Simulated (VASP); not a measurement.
Runs of VASP 6.6.1 on C. The structure is that of space group Fd-3m (No. 227), or close to it. The cells are those of the table. 

```tsv
task	cell	k mesh	gap on the mesh (eV)	pressure (GPa)
relaxation of cell and atoms	relaxed to 4 GPa from a = 2.522 Å, angles 60.0°, 2 atoms	16 × 16 × 16	4.14	4.0
single point	a = 2.525 Å, angles 60.0°, 2 atoms	24 × 24 × 24	4.12	0.0
single point	a = 2.521 Å, angles 60.0°, 2 atoms	24 × 24 × 24	4.14	(a)
relaxation of cell and atoms	relaxed to 4 GPa from a = 2.518 Å, angles 60.0°, 2 atoms	24 × 24 × 24	4.14	4.0
relaxation of cell and atoms	relaxed to 8 GPa from a = 2.514 Å, angles 60.0°, 2 atoms	24 × 24 × 24	4.16	8.0
single point	a = 2.510 Å, angles 60.0°, 2 atoms	24 × 24 × 24	4.16	8.0
```

Alike in all rows: level PBE; potentials or basis VASP PAW PBE potentials, release 64 (C); no spin polarisation; cutoff (eV) 600; smearing gaussian 0.02 eV.

Problem. Fill in the values left out.

Solution. (a) 2.4.

Caveats: the cell is relaxed towards a set pressure, so the run minimises the enthalpy, not the energy (at least some runs); the relaxation stopped at its first step, so nothing moved (at least some runs); the cell stands under pressure (at least some runs).

A k mesh can miss the band edges.

Wall times with 2 atoms in the input: PBE cell relaxation (3 runs), 23 to 98 s each; PBE single point (3 runs), 25 to 70 s each. They ran on one MPI rank of Intel Xeon (Emerald Rapids) or Intel Xeon 8481C. Launch command: `mpirun -np 1 vasp_std > vasp.out`. The times give a sense of scale, and aren't a controlled comparison. The hosts were shared with other jobs, which can slow a run.
